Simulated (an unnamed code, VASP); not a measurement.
**CsPb2Br5 in VASP and in the unnamed code**

```
CELL_PARAMETERS angstrom
-4.30375 4.30375 8.03435
4.30375 -4.30375 8.03435
4.30375 4.30375 -8.03435
ATOMIC_POSITIONS crystal
Cs 0.75000 0.75000 0.00000
Cs 0.25000 0.25000 0.00000
Pb 0.66946 0.83054 0.50000
Pb 0.33054 0.16946 0.50000
Pb 0.83054 0.33054 0.16109
Pb 0.16946 0.66946 0.83891
Br 0.50000 0.50000 0.00000
Br 0.00000 0.00000 0.00000
Br 0.72314 0.52980 0.50000
Br 0.27686 0.47020 0.50000
Br 0.02980 0.22314 0.50000
Br 0.97020 0.77686 0.50000
Br 0.52980 0.02980 0.80666
Br 0.47020 0.97020 0.19334
Br 0.22314 0.72314 0.19334
Br 0.77686 0.27686 0.80666
```

Alike in both runs: functional PBE; k mesh 4 × 4 × 4; occupations gaussian, width 0.02 eV; no spin polarisation.

The unnamed code relaxed the structure, and its values are those at the end. VASP's run is a single point on that final structure, the one shown.

|  | VASP | unnamed code |
| --- | --- | --- |
| version | VASP 6.6.1 | unnamed code |
| potentials or method | VASP PAW PBE potentials, release 64 (Cs_sv, Pb_d, Br) | scalar-relativistic, plane waves, PAW |
| plane-wave cutoff (eV) | 520 | 420 |
| valence electrons in the cell | 144 | 144 |

```tsv
	VASP	unnamed code	unnamed code less VASP
gap on the k mesh at the Fermi level (eV)	3.07	3.08	0.000
least direct gap on the mesh (eV)	3.17	3.18	+0.003
pressure (GPa)	0.0	0.0	0.00
```

Neither program's run includes spin-orbit coupling.

Cost of the runs:

- unnamed code: 42 s of wall time on 8 threads of an AMD EPYC 9R14 (Zen 4), started by `dft run input.yaml --threads 8 --pin off --max-ram 22528MiB --backend cpu --events-out ev --progress --plain --runs-dir out`.

Each run was timed once on a host shared with other jobs, which can slow it. The unnamed code's time covers its whole relaxation, of 7 steps. The unnamed code was a development build.
